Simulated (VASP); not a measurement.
# Si2MoN4 in VASP: single point with PBE

Aim: the single point of Si2MoN4 with PBE.

All numbers are computed with VASP 6.6.1; they aren't measurements. Logs are shortened: lines on timing, memory, paths and dates and some standing lists are left out, and cuts for length are marked.

## 1. The cell of the first run

The cell holds a sheet with vacuum, 7 atoms: a = 2.894 Å, b = 2.894 Å, c = 22.988 Å, α = 90.00°, β = 90.00°, γ = 120.00°.

## 2. Single point, PBE

The input, INCAR:

```
SYSTEM = Si2MoN4
PREC     = Accurate       ! precision mode
ENCUT    = 520            ! plane-wave cutoff, eV
EDIFF    = 1E-6           ! SCF threshold, eV
ISMEAR   = 0              ! smearing method
SIGMA    = 0.03           ! smearing width, eV
LREAL    = .FALSE.        ! projectors in reciprocal space
LASPH    = .TRUE.         ! aspherical terms in the spheres
NELM     = 120            ! most SCF steps
ALGO     = Normal         ! electronic algorithm
ISIF     = 2              ! what is computed and relaxed
LWAVE    = .FALSE.        ! write WAVECAR
LCHARG   = .TRUE.         ! write CHGCAR
LDIPOL   = .TRUE.       
IDIPOL   = 3            
DIPOL    = 0.5 0.5 0.500
GGA      = PE             ! functional
LELF     = .TRUE.         ! ELF
LVHAR    = .TRUE.       
LVACPOTAV= .TRUE.       
NBANDS   = 30             ! bands
GGA_COMPAT= .FALSE.      
NELMDL   = -8
```

The input, KPOINTS:

```
regular mesh
0
G
  18 18 1
  0 0 0
```

The input, POSCAR:

```
Si2MoN4
1.0
    2.8939869594      0.0000000000      0.0000000000
   -1.4469934797      2.5062662250      0.0000000000
    0.0000000000      0.0000000000     22.9877593324
N Si Mo
4 2 1
Direct
    0.3333333333      0.6666666667      0.3480112996
    0.6666666667      0.3333333333      0.4459200676
    0.6666666667      0.3333333333      0.5540799324
    0.3333333333      0.6666666667      0.6519887004
    0.6666666667      0.3333333333      0.3702256207
    0.6666666667      0.3333333333      0.6297743793
    0.0000000000      0.0000000000      0.5000000000
```

Potentials or basis: VASP PAW PBE potentials, release 64 (N, Si, Mo_sv).

Run with:

```bash
> cat potpaw_PBE.64/N/POTCAR potpaw_PBE.64/Si/POTCAR potpaw_PBE.64/Mo_sv/POTCAR > POTCAR
> mpirun -np 1 vasp_std > vasp.out
```

OUTCAR:

```text
SYSTEM = Si2MoN4
   PREC = Accurate
   ENCUT = 520
   EDIFF = 1E-6
   ISMEAR = 0
   LREAL = .FALSE.
   LASPH = .TRUE.
   NELM = 120
   ISIF = 2
   GGA = PE
   NELMDL = -8

 ion  position               nearest neighbor table
   1  0.333  0.667  0.348-   5 1.75   5 1.75   5 1.75
   2  0.667  0.333  0.446-   5 1.74   7 2.08   7 2.08   7 2.08
   3  0.667  0.333  0.554-   6 1.74   7 2.08   7 2.08   7 2.08
   4  0.333  0.667  0.652-   6 1.75   6 1.75   6 1.75
   5  0.667  0.333  0.370-   2 1.74   1 1.75   1 1.75   1 1.75
   6  0.667  0.333  0.630-   3 1.74   4 1.75   4 1.75   4 1.75
   7  0.000  0.000  0.500-   2 2.08   3 2.08   2 2.08   3 2.08   2 2.08   3 2.08

  LATTYP: Found a hexagonal cell.
 ALAT       =     2.8939869594
 C/A-ratio  =     7.9432836619

  Lattice vectors:

 A1 = (   2.8939869594,   0.0000000000,   0.0000000000)
 A2 = (  -1.4469934797,   2.5062662250,   0.0000000000)
 A3 = (   0.0000000000,   0.0000000000,  22.9877593324)

Analysis of symmetry for initial positions (statically):
=====================================================================
 Subroutine PRICEL returns:
 Original cell was already a primitive cell.

 Routine SETGRP: Setting up the symmetry group for a
 hexagonal supercell.

 Subroutine GETGRP returns: Found 12 space group operations
 (whereof 12 operations were pure point group operations)
 out of a pool of 24 trial point group operations.

The static configuration has the point symmetry D_3h.

Analysis of symmetry for dynamics (positions and initial velocities):
=====================================================================
 Subroutine PRICEL returns:
 Original cell was already a primitive cell.

 Routine SETGRP: Setting up the symmetry group for a
 hexagonal supercell.

 Subroutine GETGRP returns: Found 12 space group operations
 (whereof 12 operations were pure point group operations)
 out of a pool of 24 trial point group operations.

The dynamic configuration has the point symmetry D_3h.

 Subroutine INISYM returns: Found 12 space group operations
 (whereof 12 operations are pure point group operations),
 and found     1 'primitive' translations

----------------------------------------------------------------------------------------

                                     Primitive cell

  volume of cell :     166.7326

  direct lattice vectors                    reciprocal lattice vectors
[... 104 lines left out ...]
   ISYM   =      2    0-nonsym 1-usesym 2-fastsym
   POTIM  = 0.5000    time-step for ionic-motion
   TEBEG  =    0.0;   TEEND  =   0.0 temperature during run
   PSTRESS=    0.0 pullay stress
   NELECT =      42.0000    total number of electrons
   NUPDOWN=      -1.0000    fix difference up-down
   EMIN   =  10.00;   EMAX   =-10.00  energy-range for DOS
   EFERMI =   0.00;   METHOD = LEGACY
   ISMEAR =     0;   SIGMA  =   0.03  broadening in eV -4-tet -1-fermi 0-gaus
   EFERMI_NEDOS =   21; number of points for ismear=-14 and -15
   IALGO  =     38    algorithm
   IMIX   =      4    mixing-type and parameters
     AMIX     =   0.40;   BMIX     =  1.00
     AMIX_MAG =   1.60;   BMIX_MAG =  1.00
  volume/ion in A,a.u.               =      23.82       160.74
  Fermi-wavevector in a.u.,A,eV,Ry     =   1.033914  1.953814 14.544334  1.068978
  Thomas-Fermi vector in A             =   2.168184
   LORBIT       =      0    0 simple, 1 ext, 2 COOP (PROOUT), +10 PAW based schemes
   GGA     = PE    functional components
   LHFCALC =     F    Hartree Fock is set to
   AEXX    =    0.0000 exact exchange contribution
   IVDW    =     0    specifies the selected vdW correction
   LEPSILON=     F    determine dielectric tensor
   LRPA    =     F    only Hartree local field effects (RPA)
 non-spin polarized calculation
 Gauss-broadening in eV      SIGMA  =   0.03
  energy-cutoff  :      520.00
  volume of cell :      166.73
 maximum number of plane-waves:      4573
 NGX is ok and might be reduce to    24

 number of electron      41.9999994 magnetization

 dipolmoment           0.000000      0.000000     -0.000000 electrons x Angstroem

 Free energy of the ion-electron system (eV)
  ---------------------------------------------------
  ext. energy  EPLUGINS =         0.00000000
  ---------------------------------------------------
  free energy    TOTEN  =       -61.72164723 eV

  energy without entropy =      -61.72164723  energy(sigma->0) =      -61.72164723

 E-fermi :   0.9597     XC(G=0):  -5.4211

 val. band max:        0.6719184987   @ k =   0.0000   0.0000   0.0000
 cond. band min:       2.4566255397   @ k =   0.3333   0.3333   0.0000
 fundamental gap:      1.7847070410
 Fermi energy:         0.9596703868

 k-point     1 :       0.0000    0.0000    0.0000
  band No.  band energies     occupation
      1     -60.6925      2.00000
      2     -34.8181      2.00000
      3     -34.3915      2.00000
      4     -34.3915      2.00000
      5     -18.1504      2.00000
      6     -18.0480      2.00000
[... 781 lines left out ...]
     29       8.4157      0.00000
     30       9.2624      0.00000

 [... further k-points ...]

------------------------ aborting loop because EDIFF is reached ----------------------------------------

  FORCE on cell =-STRESS in cart. coord.  units (eV):
  Direction    XX          YY          ZZ          XY          YZ          ZX
  --------------------------------------------------------------------------------------
  -------------------------------------------------------------------------------------
  Total        1.9333707      1.9333707      1.2729953      0.0000000      0.0000000      0.0000000
  in kB       18.5782715     18.5782715     12.2325496      0.0000000      0.0000000      0.0000000
  external PRESSURE =      16.4630309 kB  Pullay stress =       0.0000000 kB

 VOLUME and BASIS-vectors are now :
 -----------------------------------------------------------------------------
  energy-cutoff  :      520.00
  volume of cell :      166.73
      direct lattice vectors                 reciprocal lattice vectors
     2.893986959  0.000000000  0.000000000     0.345544059  0.199499955  0.000000000
    -1.446993480  2.506266225  0.000000000     0.000000000  0.398999911  0.000000000
     0.000000000  0.000000000 22.987759332     0.000000000  0.000000000  0.043501412

 POSITION                                       TOTAL-FORCE (eV/Angst)
 -----------------------------------------------------------------------------------
     -0.00000      1.67084      8.00000        -0.000000      0.000000     -0.052530
      1.44699      0.83542     10.25070        -0.000000     -0.000000     -0.055742
      1.44699      0.83542     12.73706        -0.000000     -0.000000      0.055742
     -0.00000      1.67084     14.98776        -0.000000      0.000000      0.052530
      1.44699      0.83542      8.51066         0.000000     -0.000000     -0.140283
      1.44699      0.83542     14.47710         0.000000     -0.000000      0.140283
      0.00000      0.00000     11.49388         0.000000     -0.000000      0.000000
 -----------------------------------------------------------------------------------
    total drift:                                0.000000     -0.000000      0.000000

  FREE ENERGIE OF THE ION-ELECTRON SYSTEM (eV)
  ---------------------------------------------------
  free  energy   TOTEN  =       -61.7216472272 eV

  energy  without entropy=      -61.7216472272  energy(sigma->0) =      -61.72164723

 vacuum level on the upper side and lower side of the slab         6.059         6.059
```

OSZICAR:

```text
N       E                     dE             d eps       ncg     rms          rms(c)
DAV:   1     0.318628109778E+03    0.31863E+03   -0.22216E+04  2556   0.121E+03
DAV:   2    -0.440790701327E+02   -0.36271E+03   -0.35368E+03  2820   0.313E+02
DAV:   3    -0.708830211235E+02   -0.26804E+02   -0.26467E+02  2670   0.851E+01
[... 19 lines left out ...]
DAV:  23    -0.617216254075E+02   -0.24881E-04   -0.13831E-06  2248   0.325E-03    0.151E-03
DAV:  24    -0.617216401576E+02   -0.14750E-04   -0.60379E-07  2228   0.243E-03    0.684E-04
DAV:  25    -0.617216450983E+02   -0.49407E-05   -0.11238E-07  1958   0.181E-03    0.435E-04
DAV:  26    -0.617216465289E+02   -0.14306E-05   -0.48505E-08  1838   0.937E-04    0.256E-04
DAV:  27    -0.617216472272E+02   -0.69834E-06   -0.26139E-08  1868   0.622E-04
   1 F= -.61721647E+02 E0= -.61721647E+02  d E =-.578568E-44
```

Run time: 5.1 min. Hardware: 1 thread of Intel Xeon 8481C, shared host; peak memory 0.42 GiB.

What came out:

| Quantity | Value |
| --- | --- |
| Free energy | -61.7216 eV |
| Largest force | 0.140 eV/Å |
| Band gap on the k mesh | 1.78 eV (least direct gap 2.10 eV) |

Forces on the atoms (eV/Å):
```
N    0.000  0.000 -0.053
N    0.000  0.000 -0.056
N    0.000  0.000  0.056
N    0.000  0.000  0.053
Si   0.000  0.000 -0.140
Si   0.000  0.000  0.140
Mo   0.000  0.000  0.000
```
